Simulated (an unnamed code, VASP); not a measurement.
One calculation of YN, two programs

Contents of INCAR:

```
SYSTEM = YN
  PREC = Accurate
  ENCUT = 600
  EDIFF = 1E-6
  ISMEAR = 0
  SIGMA = 0.01
  LREAL = .FALSE.
  LASPH = .TRUE.
  NELM = 120
  ALGO = Normal
  ISIF = 2
  LWAVE = .FALSE.
  LCHARG = .FALSE.
  GGA = PE
  NBANDS = 15
  GGA_COMPAT = .FALSE.
```

KPOINTS

```
Automatic mesh
0
G
  6 6 6
  0 0 0
```

File POSCAR:

```
YN
1.0
    0.0000000000      2.6031099720      2.6031099720
    2.6031099720      0.0000000000      2.6031099720
    2.6031099720      2.6031099720      0.0000000000
Y N
1 1
Direct
    0.0000000000      0.0000000000      0.0000000000
    0.7500000000      0.7500000000      0.7500000000
```

Input for the unnamed code:

```yaml
crystal:
  lattice:
    - [0.0, 2.603109971957647, 2.603109971957647]
    - [2.603109971957647, 0.0, 2.603109971957647]
    - [2.603109971957647, 2.603109971957647, 0.0]
  atoms:
    - { symbol: "Y", position: [0.0, 0.0, 0.0] }
    - { symbol: "N", position: [0.75, 0.75, 0.75] }
basis:
  ecutwfc: 500.0
kpoints:
  mp_grid:
    grid: [6, 6, 6]
hamiltonian:
  xc: pbe
  pseudopotentials:
    kind: paw
scf:
  convergence:
    dr2_threshold: 1.0e-07
  occupations:
    method: fixed
output:
  stress: true
```

Alike in both runs: task single point; functional PBE; k mesh 6 × 6 × 6; no spin polarisation.

|  | VASP | unnamed code |
| --- | --- | --- |
| version | VASP 6.6.1 | unnamed code |
| potentials or method | VASP PAW PBE potentials, release 64 (Y_sv, N), cutoff 600 eV | plane waves, PAW |
| occupations | gaussian, width 0.01 eV | fixed |
| valence electrons in the cell | 16 | 16 |

|  | VASP | unnamed code | unnamed code less VASP |
| --- | --- | --- | --- |
| pressure (GPa) | 4.8 | 5.0 | +0.26 |

The unnamed code's warnings: stress scf threshold loose.
